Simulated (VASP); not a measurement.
# AlP (m) (Imm2) in VASP: a series of runs

The runs below take AlP (m) through single point, with PBE.

Program: VASP 6.6.1. These are calculated values, not measurements. Logs are shortened: lines on timing, memory, paths and dates and some standing lists are left out, and cuts for length are marked.

## Step 1: The cell of the first run

The structure is orthorhombic, space group Imm2 (No. 44). The conventional cell has a = 3.881 Å, b = 3.910 Å, c = 5.489 Å, α = 90.00°, β = 90.00°, γ = 90.00°. Al (site symmetry mm2) has 4 P at 2.38 to 2.39 Å within 3.1 Å. P (site symmetry mm2) has 4 Al at 2.38 to 2.39 Å within 3.1 Å.

## Step 2: Single point, PBE

The input, INCAR:

```
SYSTEM = AlP
  ALGO = Normal
  EDIFF = 1E-6
  ENCUT = 500
  GGA = PE
  GGA_COMPAT = .FALSE.
  ISIF = 2
  ISMEAR = 0
  LASPH = .TRUE.
  LCHARG = .FALSE.
  LREAL = .FALSE.
  LWAVE = .FALSE.
  NBANDS = 16
  NELM = 120
  PREC = Accurate
  SIGMA = 0.1
```

The input, KPOINTS:

```
k-points
0
G
  6 4 6
  0 0 0
```

The input, POSCAR:

```
AlP
1.0
    3.8811088521      0.0000000000      0.0000000000
    0.0000000000      5.4887167757      0.0000000000
    0.0000000000      0.0000000000      3.9101386072
Al P
2 2
Direct
    0.0000000000      0.0000000000      0.0000000000
    0.5000000000      0.5000000000      0.5000000000
    0.0000000000      0.2500000000      0.5000000000
    0.5000000000      0.7500000000      0.0000000000
```

Potentials or basis: VASP PAW PBE potentials, release 64 (Al, P).

Started as:

```console
$ cat potpaw_PBE.64/Al/POTCAR potpaw_PBE.64/P/POTCAR > POTCAR
$ mpirun -np 1 vasp_std > vasp.out
```

OUTCAR:

```text
SYSTEM = AlP
   EDIFF = 1E-6
   ENCUT = 500
   GGA = PE
   ISIF = 2
   ISMEAR = 0
   LASPH = .TRUE.
   LREAL = .FALSE.
   NELM = 120
   PREC = Accurate

 ion  position               nearest neighbor table
   1  0.000  0.000  0.000-   4 2.38   4 2.38   3 2.39   3 2.39
   2  0.500  0.500  0.500-   3 2.38   3 2.38   4 2.39   4 2.39
   3  0.000  0.250  0.500-   2 2.38   2 2.38   1 2.39   1 2.39
   4  0.500  0.750  0.000-   1 2.38   1 2.38   2 2.39   2 2.39

  LATTYP: Found a simple orthorhombic cell.
 ALAT       =     3.8811088521
 B/A-ratio  =     1.0074797580
 C/A-ratio  =     1.4142135624

  Lattice vectors:

 A1 = (  -3.8811088521,   0.0000000000,   0.0000000000)
 A2 = (   0.0000000000,   0.0000000000,   3.9101386072)
 A3 = (   0.0000000000,   5.4887167757,   0.0000000000)

Analysis of symmetry for initial positions (statically):
=====================================================================
 Subroutine PRICEL returns following result:

  LATTYP: Found a body centered orthorhombic cell.
 ALAT       =     3.8811088521
 B/A-ratio  =     1.0074797580
 C/A-ratio  =     1.4142135624

  Lattice vectors:

 A1 = (   1.9405544261,   2.7443583878,   1.9550693036)
 A2 = (  -1.9405544261,   2.7443583879,  -1.9550693036)
 A3 = (  -1.9405544260,  -2.7443583878,   1.9550693036)

   2 primitive cells build up your supercell.

 Routine SETGRP: Setting up the symmetry group for a
 simple orthorhombic supercell.

 Subroutine GETGRP returns: Found  4 space group operations
 (whereof  4 operations were pure point group operations)
 out of a pool of  8 trial point group operations.

The static configuration has the point symmetry C_2v.

Analysis of symmetry for dynamics (positions and initial velocities):
=====================================================================
 Subroutine PRICEL returns following result:

  LATTYP: Found a body centered orthorhombic cell.
 ALAT       =     3.8811088521
 B/A-ratio  =     1.0074797580
 C/A-ratio  =     1.4142135624

  Lattice vectors:

 A1 = (   1.9405544261,   2.7443583878,   1.9550693036)
 A2 = (  -1.9405544261,   2.7443583879,  -1.9550693036)
 A3 = (  -1.9405544260,  -2.7443583878,   1.9550693036)

   2 primitive cells build up your supercell.

 Routine SETGRP: Setting up the symmetry group for a
 simple orthorhombic supercell.

[... 97 lines left out ...]
   ICHARG =      2    charge: 1-file 2-atom 10-const
   ISPIN  =      1    spin polarized calculation?
   LNONCOLLINEAR =      F non collinear calculations
   LSORBIT =      F    spin-orbit coupling
   LASPH  =      T    aspherical Exc in radial PAW
   ENCUT  =  500.0 eV  36.75 Ry    6.06 a.u.   7.08 10.01  7.13*2*pi/ulx,y,z
   NELM   =    120;   NELMIN=  2; NELMDL= -5     # of ELM steps
   EDIFF  = 0.1E-05   stopping-criterion for ELM
   LREAL  =      F    real-space projection
   EDIFFG = 0.1E-04   stopping-criterion for IOM
   NSW    =      0    number of steps for IOM
   IBRION =     -1    ionic relax: 0-MD 1-quasi-New 2-CG
   NFREE  =      0    steps in history (QN), initial steepest desc. (CG)
   ISIF   =      2    stress and relaxation
   ISYM   =      2    0-nonsym 1-usesym 2-fastsym
   POTIM  = 0.5000    time-step for ionic-motion
   TEBEG  =    0.0;   TEEND  =   0.0 temperature during run
   PSTRESS=    0.0 pullay stress
   NELECT =      16.0000    total number of electrons
   NUPDOWN=      -1.0000    fix difference up-down
   EMIN   =  10.00;   EMAX   =-10.00  energy-range for DOS
   EFERMI =   0.00;   METHOD = LEGACY
   ISMEAR =     0;   SIGMA  =   0.10  broadening in eV -4-tet -1-fermi 0-gaus
   EFERMI_NEDOS =   21; number of points for ismear=-14 and -15
   IALGO  =     38    algorithm
   IMIX   =      4    mixing-type and parameters
     AMIX     =   0.40;   BMIX     =  1.00
     AMIX_MAG =   1.60;   BMIX_MAG =  1.00
  volume/ion in A,a.u.               =      20.82       140.53
  Fermi-wavevector in a.u.,A,eV,Ry     =   0.944587  1.785010 12.139721  0.892244
  Thomas-Fermi vector in A             =   2.072406
   LORBIT       =      0    0 simple, 1 ext, 2 COOP (PROOUT), +10 PAW based schemes
   GGA     = PE    functional components
   LHFCALC =     F    Hartree Fock is set to
   AEXX    =    0.0000 exact exchange contribution
   IVDW    =     0    specifies the selected vdW correction
   LEPSILON=     F    determine dielectric tensor
   LRPA    =     F    only Hartree local field effects (RPA)
 non-spin polarized calculation
 Gauss-broadening in eV      SIGMA  =   0.10
  energy-cutoff  :      500.00
  volume of cell :       83.29
 maximum number of plane-waves:      2132
   NGX = 15   NGY = 21   NGZ = 15

 number of electron      16.0000002 magnetization

 Free energy of the ion-electron system (eV)
  ---------------------------------------------------
  ext. energy  EPLUGINS =         0.00000000
  ---------------------------------------------------
  free energy    TOTEN  =       -20.74836056 eV

  energy without entropy =      -20.74836056  energy(sigma->0) =      -20.74836056

 E-fermi :   4.8710     XC(G=0):  -9.1185

 val. band max:        4.3823509753   @ k =   0.0000   0.0000   0.0000
 cond. band min:       5.9806317648   @ k =   0.0000   0.0000   0.0000
 fundamental gap:      1.5982807895
 Fermi energy:         4.8709549036

 k-point     1 :       0.0000    0.0000    0.0000
  band No.  band energies     occupation
      1      -7.0028      2.00000
      2      -4.7319      2.00000
      3      -0.8425      2.00000
      4       2.2646      2.00000
      5       2.3340      2.00000
      6       4.3526      2.00000
[... 433 lines left out ...]
      3      -0.8916      2.00000
      4      -0.8916      2.00000
      5       2.5395      2.00000
      6       2.5395      2.00000
[... 8 lines left out ...]
     15      12.6229      0.00000
     16      12.6229      0.00000

 [... further k-points ...]
[... 5 lines left out ...]
  --------------------------------------------------------------------------------------
  -------------------------------------------------------------------------------------
  Total        0.3875492      0.1345580     -0.2694118      0.0000000      0.0000000      0.0000000
  in kB        7.4545016      2.5882211     -5.1821313      0.0000000      0.0000000      0.0000000
  external PRESSURE =       1.6201971 kB  Pullay stress =       0.0000000 kB

 VOLUME and BASIS-vectors are now :
 -----------------------------------------------------------------------------
  energy-cutoff  :      500.00
  volume of cell :       83.29
      direct lattice vectors                 reciprocal lattice vectors
     3.881108852  0.000000000  0.000000000     0.257658323  0.000000000  0.000000000
     0.000000000  5.488716776  0.000000000     0.000000000  0.182191948  0.000000000
     0.000000000  0.000000000  3.910138607     0.000000000  0.000000000  0.255745410

 POSITION                                       TOTAL-FORCE (eV/Angst)
 -----------------------------------------------------------------------------------
      0.00000      0.00000      0.00000        -0.000000      0.057438     -0.000000
      1.94055      2.74436      1.95507         0.000000      0.057438     -0.000000
      0.00000      1.37218      1.95507        -0.000000     -0.057438     -0.000000
      1.94055      4.11654      0.00000        -0.000000     -0.057438      0.000000
 -----------------------------------------------------------------------------------
    total drift:                               -0.000000     -0.000032     -0.000000

  FREE ENERGIE OF THE ION-ELECTRON SYSTEM (eV)
  ---------------------------------------------------
  free  energy   TOTEN  =       -20.7483605622 eV

  energy  without entropy=      -20.7483605622  energy(sigma->0) =      -20.74836056
```

OSZICAR:

```text
N       E                     dE             d eps       ncg     rms          rms(c)
DAV:   1     0.342098262082E+02    0.34210E+02   -0.55936E+03  1536   0.765E+02
DAV:   2    -0.186124867038E+02   -0.52822E+02   -0.47473E+02  2184   0.122E+02
DAV:   3    -0.214003116039E+02   -0.27878E+01   -0.27747E+01  2072   0.280E+01
DAV:   4    -0.214343794162E+02   -0.34068E-01   -0.34063E-01  1872   0.392E+00
DAV:   5    -0.214351497511E+02   -0.77033E-03   -0.77033E-03  2128   0.575E-01    0.626E+00
DAV:   6    -0.208266801243E+02    0.60847E+00   -0.79798E-01  1736   0.400E+00    0.394E+00
DAV:   7    -0.207474828040E+02    0.79197E-01   -0.35984E-01  1976   0.271E+00    0.185E+00
DAV:   8    -0.207485257276E+02   -0.10429E-02   -0.31886E-02  1784   0.922E-01    0.353E-01
DAV:   9    -0.207479806268E+02    0.54510E-03   -0.16132E-03  1912   0.239E-01    0.120E-01
DAV:  10    -0.207483837630E+02   -0.40314E-03   -0.67480E-04  1680   0.140E-01    0.281E-02
DAV:  11    -0.207483584104E+02    0.25353E-04   -0.10472E-04  2008   0.484E-02    0.235E-02
DAV:  12    -0.207483603546E+02   -0.19442E-05   -0.75922E-06  1944   0.156E-02    0.196E-02
DAV:  13    -0.207483605622E+02   -0.20762E-06   -0.36972E-06  1808   0.904E-03
   1 F= -.20748361E+02 E0= -.20748361E+02  d E =-.295782E-13
```

Wall time 74 s (1 thread of Intel Xeon 8259CL, shared host); peak memory 0.2 GiB.

Results:

| Property | Result |
| --- | --- |
| Free energy | -20.7484 eV |
| Pressure | 0.2 GPa |
| Largest force | 0.057 eV/Å |
| Band gap on the k mesh | 1.60 eV |

Forces in eV/Å, atoms in the order of the input:
```
Al   0.000  0.057  0.000
Al   0.000  0.057  0.000
P    0.000 -0.057  0.000
P    0.000 -0.057  0.000
```

A k mesh can miss the band edges.

## Step 3: Single point, PBE

The input, INCAR:

```
SYSTEM = AlP
ALGO = Normal
EDIFF = 1E-6
ENCUT = 500
GGA = PE
GGA_COMPAT = .False.
ISIF = 2
ISMEAR = 0
LASPH = .True.
LCHARG = .False.
LREAL = .False.
LWAVE = .False.
NBANDS = 16
NELM = 120
PREC = Accurate
SIGMA = 0.02
```

The input, KPOINTS:

```
k-points
0
Gamma
  8 6 8
  0 0 0
```

The input, POSCAR:

```
AlP
1.0
    3.8811088521      0.0000000000      0.0000000000
    0.0000000000      5.4887167757      0.0000000000
    0.0000000000      0.0000000000      3.9032298084
Al P
2 2
Direct
    0.0000000000      0.0004274143      0.0000000000
    0.5000000000      0.5004274143      0.5000000000
    0.0000000000      0.2495725857      0.5000000000
    0.5000000000      0.7495725857      0.0000000000
```

Potentials or basis: VASP PAW PBE potentials, release 64 (Al, P).

Started as:

```console
$ cat potpaw_PBE.64/Al/POTCAR potpaw_PBE.64/P/POTCAR > POTCAR
$ mpirun -np 1 vasp_std > vasp.out
```

Run time: 2.1 min. Hardware: 1 thread of Intel Xeon 8259CL, shared host; peak memory 0.25 GiB.

The run converged. Its results:

```yaml
Free_energy: -20.7539 eV
Pressure: 0.3 GPa
Band_gap_on_the_k_mesh: 1.59 eV
```

Stress tensor (GPa, compression positive):
```
 0.58  0.00  0.00
 0.00  0.41  0.00
 0.00  0.00 -0.10
```

Levels at points of the mesh, in eV from the valence-band top:
```
           k point  band 5  band 6  band 7  band 8  band 9  band 10  band 11  band 12
(0.00, 0.00, 0.00)   -2.06   -0.05   -0.01    0.00    1.59     2.44     3.10     4.48
(0.50, 0.00, 0.00)   -2.77   -2.77   -0.88   -0.88    3.68     3.68     6.01     6.01
(0.00, 0.50, 0.00)   -1.32   -1.32   -1.26   -1.26    2.83     2.83     4.04     4.04
(0.50, 0.50, 0.00)   -0.80   -0.80   -0.76   -0.76    2.69     2.69     4.76     4.76
(0.00, 0.00, 0.50)   -2.78   -2.78   -0.83   -0.83    3.74     3.74     6.06     6.06
(0.50, 0.00, 0.50)   -2.07   -2.07   -2.07   -2.07    1.61     1.61     2.46     2.46
(0.00, 0.50, 0.50)   -0.76   -0.76   -0.75   -0.75    2.74     2.74     4.81     4.81
(0.50, 0.50, 0.50)   -3.11   -3.11   -2.76   -2.76    4.32     4.32     5.84     5.84
```

A k mesh can miss the band edges. PBE gaps usually lie below the measured ones, often by a third to a half.

## Step 4: Single point, PBE

The input, INCAR:

```
SYSTEM = AlP
PREC = Accurate
ENCUT = 500
EDIFF = 1E-6
ISMEAR = 0
SIGMA = 0.02
LREAL = .False.
LASPH = .True.
NELM = 120
ALGO = Normal
ISIF = 2
LWAVE = .False.
LCHARG = .False.
GGA = PE
NBANDS = 16
GGA_COMPAT = .False.
```

The input, KPOINTS:

```
regular mesh
0
Gamma
  8 6 8
  0 0 0
```

The input, POSCAR:

```
AlP
1.0
    3.8811088521      0.0000000000      0.0000000000
    0.0000000000      5.4887167757      0.0000000000
    0.0000000000      0.0000000000      3.9101386072
Al P
2 2
Direct
    0.0000000000      0.0000000000      0.0000000000
    0.5000000000      0.5000000000      0.5000000000
    0.0000000000      0.2500000000      0.5000000000
    0.5000000000      0.7500000000      0.0000000000
```

Started as:

```console
$ cat potpaw_PBE.64/Al/POTCAR potpaw_PBE.64/P/POTCAR > POTCAR
$ mpirun -np 1 vasp_std > vasp.out
```

Run time: 2.3 min. Hardware: 1 thread of Intel Xeon 8259CL, shared host; peak memory 0.24 GiB.

It converged, with:

| Item | Value |
| --- | --- |
| Free energy | -20.7534 eV |
| Pressure | 0.2 GPa |
| Largest force | 0.058 eV/Å |
| Band gap on the k mesh | 1.60 eV |

Forces in eV/Å, atoms in the order of the input:
```
Al   0.000  0.058  0.000
Al   0.000  0.058  0.000
P    0.000 -0.058  0.000
P    0.000 -0.058  0.000
```

Stress tensor (GPa, compression positive):
```
 0.71  0.00  0.00
 0.00  0.30  0.00
 0.00  0.00 -0.55
```

Levels at points of the mesh, in eV from the valence-band top:
| k point | band 5 | band 6 | band 7 | band 8 | band 9 | band 10 | band 11 | band 12 |
| --- | --- | --- | --- | --- | --- | --- | --- | --- |
| (0.00, 0.00, 0.00) | -2.05 | -0.03 | 0.00 | 0.00 | 1.60 | 2.44 | 3.09 | 4.47 |
| (0.50, 0.00, 0.00) | -2.75 | -2.75 | -0.87 | -0.87 | 3.69 | 3.69 | 6.02 | 6.02 |
| (0.00, 0.50, 0.00) | -1.31 | -1.31 | -1.25 | -1.25 | 2.84 | 2.84 | 4.05 | 4.05 |
| (0.50, 0.50, 0.00) | -0.79 | -0.79 | -0.76 | -0.76 | 2.69 | 2.69 | 4.74 | 4.74 |
| (0.00, 0.00, 0.50) | -2.76 | -2.76 | -0.84 | -0.84 | 3.74 | 3.74 | 6.07 | 6.07 |
| (0.50, 0.00, 0.50) | -2.06 | -2.06 | -2.06 | -2.06 | 1.62 | 1.62 | 2.47 | 2.47 |
| (0.00, 0.50, 0.50) | -0.76 | -0.76 | -0.73 | -0.73 | 2.75 | 2.75 | 4.80 | 4.80 |
| (0.50, 0.50, 0.50) | -3.10 | -3.10 | -2.75 | -2.75 | 4.33 | 4.33 | 5.84 | 5.84 |

A k mesh can miss the band edges. A hybrid or GW would open this gap; PBE tends to underestimate it.

## Step 5: Single point, PBE

The input, INCAR:

```
PREC     = Accurate       # precision mode
ENCUT    = 500            # plane-wave cutoff, eV
EDIFF    = 1E-6           # SCF threshold, eV
ISMEAR   = 0              # smearing method
SIGMA    = 0.02           # smearing width, eV
LREAL    = False          # projectors in reciprocal space
LASPH    = True           # aspherical terms in the spheres
NELM     = 120            # most SCF steps
ALGO     = Normal         # electronic algorithm
ISIF     = 2              # what is computed and relaxed
LWAVE    = False          # write WAVECAR
LCHARG   = False          # write CHGCAR
GGA      = PE             # functional
NBANDS   = 16             # bands
GGA_COMPAT= False
```

The input, KPOINTS:

```
regular mesh
0
Gamma
  8 6 8
```

The input, POSCAR:

```
AlP
1.0
    3.8811088521      0.0000000000      0.0000000000
    0.0000000000      5.4887167757      0.0000000000
    0.0000000000      0.0000000000      3.9032298084
Al P
2 2
Direct
    0.0000000000      0.0004274143      0.0000000000
    0.5000000000      0.5004274143      0.5000000000
    0.0000000000      0.2495725857      0.5000000000
    0.5000000000      0.7495725857      0.0000000000
```

Started as:

```console
$ cat potpaw_PBE.64/Al/POTCAR potpaw_PBE.64/P/POTCAR > POTCAR
$ mpirun -np 1 vasp_std > vasp.out
```

Wall time 2.3 min (1 thread of Intel Xeon 8259CL, shared host); peak memory 0.25 GiB.

Results (log left out):

| Item | Value |
| --- | --- |
| Free energy | -20.7539 eV |
| Pressure | 0.3 GPa |
| Band gap on the k mesh | 1.59 eV |

Stress tensor (GPa, compression positive):
```
 0.58  0.00  0.00
 0.00  0.41  0.00
 0.00  0.00 -0.10
```

Levels at points of the mesh, in eV from the valence-band top:
| k point | band 5 | band 6 | band 7 | band 8 | band 9 | band 10 | band 11 | band 12 |
| --- | --- | --- | --- | --- | --- | --- | --- | --- |
| (0.00, 0.00, 0.00) | -2.06 | -0.05 | -0.01 | 0.00 | 1.59 | 2.44 | 3.10 | 4.48 |
| (0.50, 0.00, 0.00) | -2.77 | -2.77 | -0.88 | -0.88 | 3.68 | 3.68 | 6.01 | 6.01 |
| (0.00, 0.50, 0.00) | -1.32 | -1.32 | -1.26 | -1.26 | 2.83 | 2.83 | 4.04 | 4.04 |
| (0.50, 0.50, 0.00) | -0.80 | -0.80 | -0.76 | -0.76 | 2.69 | 2.69 | 4.76 | 4.76 |
| (0.00, 0.00, 0.50) | -2.78 | -2.78 | -0.83 | -0.83 | 3.74 | 3.74 | 6.06 | 6.06 |
| (0.50, 0.00, 0.50) | -2.07 | -2.07 | -2.07 | -2.07 | 1.61 | 1.61 | 2.46 | 2.46 |
| (0.00, 0.50, 0.50) | -0.76 | -0.76 | -0.75 | -0.75 | 2.74 | 2.74 | 4.81 | 4.81 |
| (0.50, 0.50, 0.50) | -3.11 | -3.11 | -2.76 | -2.76 | 4.32 | 4.32 | 5.84 | 5.84 |

A k mesh can miss the band edges. A hybrid or GW would open this gap; PBE tends to underestimate it.

## Step 6: Overview

| cell | k mesh | smearing | gap on the mesh (eV) | pressure (GPa) | largest force (eV/Å) |
| --- | --- | --- | --- | --- | --- |
| a = 3.881, b = 5.489, c = 3.910 Å, 4 atoms | 6 × 4 × 6 | gaussian 0.1 eV | 1.60 | 0.2 | 0.06 |
| a = 3.881, b = 5.489, c = 3.903 Å, 4 atoms | 8 × 6 × 8 | gaussian 0.02 eV | 1.59 | 0.3 | - |
| a = 3.881, b = 5.489, c = 3.910 Å, 4 atoms | 8 × 6 × 8 | gaussian 0.02 eV | 1.60 | 0.2 | 0.06 |

Alike in all rows: task single point; level PBE; potentials or basis VASP PAW PBE potentials, release 64 (Al, P); no spin polarisation; cutoff (eV) 500.

Absolute energies hang on the potentials; compare differences alone.
